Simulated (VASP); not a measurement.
# ZrSb2S4 (I4/mmm) in VASP: single point with PBE

Aim: the single point of ZrSb2S4 with PBE.

Everything below comes from runs of VASP 6.6.1. Logs are shortened: lines on timing, memory, paths and dates and some standing lists are left out, and cuts for length are marked.

## 1. The cell of the first run

The structure is tetragonal, space group I4/mmm (No. 139). The conventional cell has a = 5.103 Å, b = 5.103 Å, c = 13.494 Å, α = 90.00°, β = 90.00°, γ = 90.00°. Zr (site symmetry 4/mmm) has 6 S at 2.55 Å within 3.4 Å. Sb (site symmetry 4mm) has 5 S at 2.37 to 3.14 Å within 3.2 Å. Within 3.4 Å of S (site symmetry mmm) lie 2 Zr at 2.55 Å and 4 Sb at 3.14 Å. Within 3.1 Å of S (site symmetry 4mm) lie 1 Sb at 2.37 Å and 1 Zr at 2.55 Å.

## 2. Single point, PBE

INCAR

```
SYSTEM = ZrSb2S4
  PREC = Accurate
  ENCUT = 520
  EDIFF = 1E-6
  ISMEAR = 0
  SIGMA = 0.1
  LREAL = .FALSE.
  LASPH = .TRUE.
  NELM = 60
  ALGO = Normal
  ISIF = 2
  LWAVE = .FALSE.
  LCHARG = .FALSE.
  GGA = PE
  NBANDS = 32
```

KPOINTS

```
Automatic mesh
0
G
  10 10 10
  0 0 0
```

POSCAR

```
ZrSb2S4
1.0
   -2.5516394318      2.5516394318      6.7467781941
    2.5516394318     -2.5516394318      6.7467781941
    2.5516394318      2.5516394318     -6.7467781941
Zr Sb S
1 2 4
Direct
    0.0000000000      0.0000000000      0.0000000000
    0.3645278380      0.3645278380      0.0000000000
    0.6354721620      0.6354721620      0.0000000000
    0.5000000000      0.0000000000      0.5000000000
    0.0000000000      0.5000000000      0.5000000000
    0.1890736601      0.1890736601      0.0000000000
    0.8109263399      0.8109263399      0.0000000000
```

Potentials or basis: VASP PAW PBE potentials, release 64 (Zr_sv, Sb, S).

On the command line:

```console
$ cat potpaw_PBE.64/Zr_sv/POTCAR potpaw_PBE.64/Sb/POTCAR potpaw_PBE.64/S/POTCAR > POTCAR
$ mpirun -np 1 vasp_std > vasp.out
```

OUTCAR:

```text
SYSTEM = ZrSb2S4
   PREC = Accurate
   ENCUT = 520
   EDIFF = 1E-6
   ISMEAR = 0
   LREAL = .FALSE.
   LASPH = .TRUE.
   NELM = 60
   ISIF = 2
   GGA = PE

 ion  position               nearest neighbor table
   1  0.000  0.000  0.000-   6 2.55   7 2.55   4 2.55   5 2.55   5 2.55   4 2.55
   2  0.365  0.365  0.000-   6 2.37   4 3.14   5 3.14   4 3.14   5 3.14   3 3.66
   3  0.635  0.635  0.000-   7 2.37   5 3.14   4 3.14   4 3.14   5 3.14   2 3.66
   4  0.500  0.000  0.500-   1 2.55   1 2.55   2 3.14   3 3.14   2 3.14   3 3.14
   5  0.000  0.500  0.500-   1 2.55   1 2.55   2 3.14   3 3.14   3 3.14   2 3.14
   6  0.189  0.189  0.000-   2 2.37   1 2.55
   7  0.811  0.811  0.000-   3 2.37   1 2.55

  LATTYP: Found a body centered tetragonal cell.
 ALAT       =     5.1032788636
 C/A-ratio  =     2.6440954431

  Lattice vectors:

 A1 = (  -2.5516394318,   2.5516394318,   6.7467781941)
 A2 = (   2.5516394318,  -2.5516394318,   6.7467781941)
 A3 = (   2.5516394318,   2.5516394318,  -6.7467781941)

Analysis of symmetry for initial positions (statically):
=====================================================================
 Subroutine PRICEL returns:
 Original cell was already a primitive cell.

 Routine SETGRP: Setting up the symmetry group for a
 body centered tetragonal supercell.

 Subroutine GETGRP returns: Found 16 space group operations
 (whereof 16 operations were pure point group operations)
 out of a pool of 16 trial point group operations.

The static configuration has the point symmetry D_4h.

Analysis of symmetry for dynamics (positions and initial velocities):
=====================================================================
 Subroutine PRICEL returns:
 Original cell was already a primitive cell.

 Routine SETGRP: Setting up the symmetry group for a
 body centered tetragonal supercell.

 Subroutine GETGRP returns: Found 16 space group operations
 (whereof 16 operations were pure point group operations)
 out of a pool of 16 trial point group operations.

The dynamic configuration has the point symmetry D_4h.

 Subroutine INISYM returns: Found 16 space group operations
 (whereof 16 operations are pure point group operations),
 and found     1 'primitive' translations

----------------------------------------------------------------------------------------

                                     Primitive cell

  volume of cell :     175.7094

  direct lattice vectors                    reciprocal lattice vectors
    -2.551639432  2.551639432  6.746778194     0.000000000  0.195952451  0.074109447
     2.551639432 -2.551639432  6.746778194     0.195952451  0.000000000  0.074109447
     2.551639432  2.551639432 -6.746778194     0.195952451  0.195952451  0.000000000

  length of vectors
     7.651192298  7.651192298  7.651192298     0.209498384  0.209498384  0.277118613

  position of ions in fractional coordinates (direct lattice)
     0.000000000  0.000000000  0.000000000
     0.364527838  0.364527838  0.000000000
     0.635472162  0.635472162  0.000000000
     0.500000000  0.000000000  0.500000000
     0.000000000  0.500000000  0.500000000
     0.189073660  0.189073660  0.000000000
     0.810926340  0.810926340  0.000000000

  ion indices of the primitive-cell ions
   primitive index   ion index
                 1           1
                 2           2
                 3           3
                 4           4
                 5           5
                 6           6
                 7           7

----------------------------------------------------------------------------------------

 KPOINTS: Automatic mesh

Automatic generation of k-mesh.
 Grid dimensions read from file:
 generate k-points for:   10   10   10

 Generating k-lattice:

  Cartesian coordinates                     Fractional coordinates (reciprocal lattice)
     0.000000000  0.019595245  0.007410945     0.100000000 -0.000000000  0.000000000
     0.019595245  0.000000000  0.007410945    -0.000000000  0.100000000  0.000000000
     0.019595245  0.019595245  0.000000000     0.000000000  0.000000000  0.100000000

  Length of vectors
     0.020949838  0.020949838  0.027711861

  Shift w.r.t. Gamma in fractional coordinates (k-lattice)
     0.000000000  0.000000000  0.000000000

 Subroutine IBZKPT returns following result:
 ===========================================

 Found    102 irreducible k-points:

 Following reciprocal coordinates:
            Coordinates               Weight
  0.000000  0.000000  0.000000      1.000000
  0.100000  0.000000 -0.000000      8.000000
  0.200000  0.000000 -0.000000      8.000000
  0.300000  0.000000 -0.000000      8.000000
  0.400000  0.000000 -0.000000      8.000000
  0.500000  0.000000 -0.000000      4.000000
[... 16 lines left out ...]
  0.300000  0.300000 -0.000000      8.000000
  0.400000  0.300000 -0.000000     16.000000
 [... further k-points ...]
   k-points           NKPTS =    102   k-points in BZ     NKDIM =    102   number of bands    NBANDS=     32
   number of dos      NEDOS =    301   number of ions     NIONS =      7
   total plane-waves  NPLWV = 216000
   dimension x,y,z NGX =    60 NGY =   60 NGZ =   60
   dimension x,y,z NGXF=   120 NGYF=  120 NGZF=  120
   ions per type =               1   2   4
   NGX,Y,Z   is equivalent  to a cutoff of  13.04, 13.04, 13.04 a.u.
   NGXF,Y,Z  is equivalent  to a cutoff of  26.07, 26.07, 26.07 a.u.
 SYSTEM =  ZrSb2S4
   PREC   = accura    normal or accurate (medium, high low for compatibility)
   ISTART =      0    job   : 0-new  1-cont  2-samecut
   ICHARG =      2    charge: 1-file 2-atom 10-const
   ISPIN  =      1    spin polarized calculation?
   LNONCOLLINEAR =      F non collinear calculations
   LSORBIT =      F    spin-orbit coupling
   LASPH  =      T    aspherical Exc in radial PAW
   ENCUT  =  520.0 eV  38.22 Ry    6.18 a.u.  14.23 14.23 14.23*2*pi/ulx,y,z
   NELM   =     60;   NELMIN=  2; NELMDL= -5     # of ELM steps
   EDIFF  = 0.1E-05   stopping-criterion for ELM
   LREAL  =      F    real-space projection
   EDIFFG = 0.1E-04   stopping-criterion for IOM
   NSW    =      0    number of steps for IOM
   IBRION =     -1    ionic relax: 0-MD 1-quasi-New 2-CG
   NFREE  =      0    steps in history (QN), initial steepest desc. (CG)
   ISIF   =      2    stress and relaxation
   ISYM   =      2    0-nonsym 1-usesym 2-fastsym
   POTIM  = 0.5000    time-step for ionic-motion
   TEBEG  =    0.0;   TEEND  =   0.0 temperature during run
   PSTRESS=    0.0 pullay stress
   NELECT =      46.0000    total number of electrons
   NUPDOWN=      -1.0000    fix difference up-down
   EMIN   =  10.00;   EMAX   =-10.00  energy-range for DOS
   EFERMI =   0.00;   METHOD = LEGACY
   ISMEAR =     0;   SIGMA  =   0.10  broadening in eV -4-tet -1-fermi 0-gaus
   EFERMI_NEDOS =   21; number of points for ismear=-14 and -15
   IALGO  =     38    algorithm
   IMIX   =      4    mixing-type and parameters
     AMIX     =   0.40;   BMIX     =  1.00
     AMIX_MAG =   1.60;   BMIX_MAG =  1.00
  volume/ion in A,a.u.               =      25.10       169.39
  Fermi-wavevector in a.u.,A,eV,Ry     =   1.047279  1.979071 14.922781  1.096793
  Thomas-Fermi vector in A             =   2.182153
   LORBIT       =      0    0 simple, 1 ext, 2 COOP (PROOUT), +10 PAW based schemes
   GGA     = PE    functional components
   LHFCALC =     F    Hartree Fock is set to
   AEXX    =    0.0000 exact exchange contribution
   IVDW    =     0    specifies the selected vdW correction
   LEPSILON=     F    determine dielectric tensor
   LRPA    =     F    only Hartree local field effects (RPA)
 non-spin polarized calculation
 Gauss-broadening in eV      SIGMA  =   0.10
  energy-cutoff  :      520.00
  volume of cell :      175.71
 maximum number of plane-waves:      4769
 NGX is ok and might be reduce to    60

 number of electron      45.9999999 magnetization

 Free energy of the ion-electron system (eV)
  ---------------------------------------------------
  ext. energy  EPLUGINS =         0.00000000
  ---------------------------------------------------
  free energy    TOTEN  =       -35.77971377 eV

  energy without entropy =      -35.75830551  energy(sigma->0) =      -35.76900964

 E-fermi :   5.7841     XC(G=0):  -9.4061

 val. band max:        5.7830825793   @ k =   0.5000   0.0000  -0.0000
 cond. band min:       5.7854670920   @ k =   0.3000   0.3000   0.1000
 fundamental gap:      0.0023845126
 Fermi energy:         5.7841352143

 k-point     1 :       0.0000    0.0000    0.0000
  band No.  band energies     occupation
      1     -44.3249      2.00000
      2     -22.4009      2.00000
      3     -22.3628      2.00000
      4     -22.3628      2.00000
      5      -8.4742      2.00000
      6      -7.3929      2.00000
[... 24 lines left out ...]
     31       7.4278      0.00000
     32       8.5093      0.00000

 k-point     2 :       0.1000    0.0000   -0.0000
  band No.  band energies     occupation
      1     -44.3249      2.00000
      2     -22.4008      2.00000
      3     -22.3645      2.00000
      4     -22.3627      2.00000
      5      -8.4319      2.00000
      6      -7.3841      2.00000
[... 24 lines left out ...]
     31       7.6184      0.00000
     32       8.6715      0.00000
[... 733 lines left out ...]
     31       8.9009      0.00000
     32      10.2192      0.00000

 k-point    24 :       0.4000    0.3000   -0.0000
  band No.  band energies     occupation
      1     -44.3246      2.00000
      2     -22.4003      2.00000
      3     -22.3784      2.00000
      4     -22.3739      2.00000
      5      -7.5709      2.00000
      6      -7.4368      2.00000
[... 24 lines left out ...]
     31       9.1969      0.00000
     32      10.4815      0.00000

 [... further k-points ...]

------------------------ aborting loop because EDIFF is reached ----------------------------------------

  FORCE on cell =-STRESS in cart. coord.  units (eV):
  Direction    XX          YY          ZZ          XY          YZ          ZX
  --------------------------------------------------------------------------------------
  -------------------------------------------------------------------------------------
  Total       -0.0801281     -0.0801281      0.0105397      0.0000000      0.0000000     -0.0000000
  in kB       -0.7306345     -0.7306345      0.0961049      0.0000000      0.0000000     -0.0000000
  external PRESSURE =      -0.4550547 kB  Pullay stress =       0.0000000 kB

 VOLUME and BASIS-vectors are now :
 -----------------------------------------------------------------------------
  energy-cutoff  :      520.00
  volume of cell :      175.71
      direct lattice vectors                 reciprocal lattice vectors
    -2.551639432  2.551639432  6.746778194     0.000000000  0.195952451  0.074109447
     2.551639432 -2.551639432  6.746778194     0.195952451  0.000000000  0.074109447
     2.551639432  2.551639432 -6.746778194     0.195952451  0.195952451  0.000000000

 POSITION                                       TOTAL-FORCE (eV/Angst)
 -----------------------------------------------------------------------------------
      0.00000      0.00000      0.00000        -0.000000     -0.000000     -0.000000
      0.00000      0.00000      4.91878        -0.000000     -0.000000      0.035270
      0.00000      0.00000      8.57478         0.000000      0.000000     -0.035270
      0.00000      2.55164      0.00000        -0.000000     -0.000000     -0.000000
      2.55164      0.00000      0.00000        -0.000000     -0.000000     -0.000000
      0.00000      0.00000      2.55128        -0.000000     -0.000000     -0.015888
      0.00000      0.00000     10.94228        -0.000000     -0.000000      0.015888
 -----------------------------------------------------------------------------------
    total drift:                               -0.000000      0.000000      0.000000

  FREE ENERGIE OF THE ION-ELECTRON SYSTEM (eV)
  ---------------------------------------------------
  free  energy   TOTEN  =       -35.7797137709 eV

  energy  without entropy=      -35.7583055092  energy(sigma->0) =      -35.76900964
```

Run time: 23 min. Hardware: 1 thread of Intel Xeon (Emerald Rapids), shared host; peak memory 0.86 GiB.

What came out:

```yaml
Free_energy: -35.7797 eV
Pressure: 0.0 GPa
Largest_force: 0.035 eV/Å
Band_gap_on_the_k_mesh: zero (bands 23 and 24 overlap by 1.26 eV)
```

Forces on the atoms (eV/Å):
```
Zr   0.000  0.000  0.000
Sb   0.000  0.000  0.035
Sb   0.000  0.000 -0.035
S    0.000  0.000  0.000
S    0.000  0.000  0.000
S    0.000  0.000 -0.016
S    0.000  0.000  0.016
```

Stress tensor (GPa, compression positive):
```
-0.07  0.00  0.00
 0.00 -0.07  0.00
 0.00  0.00  0.01
```

Caveat: spin-orbit coupling is left out, which moves the levels of the heavy elements.
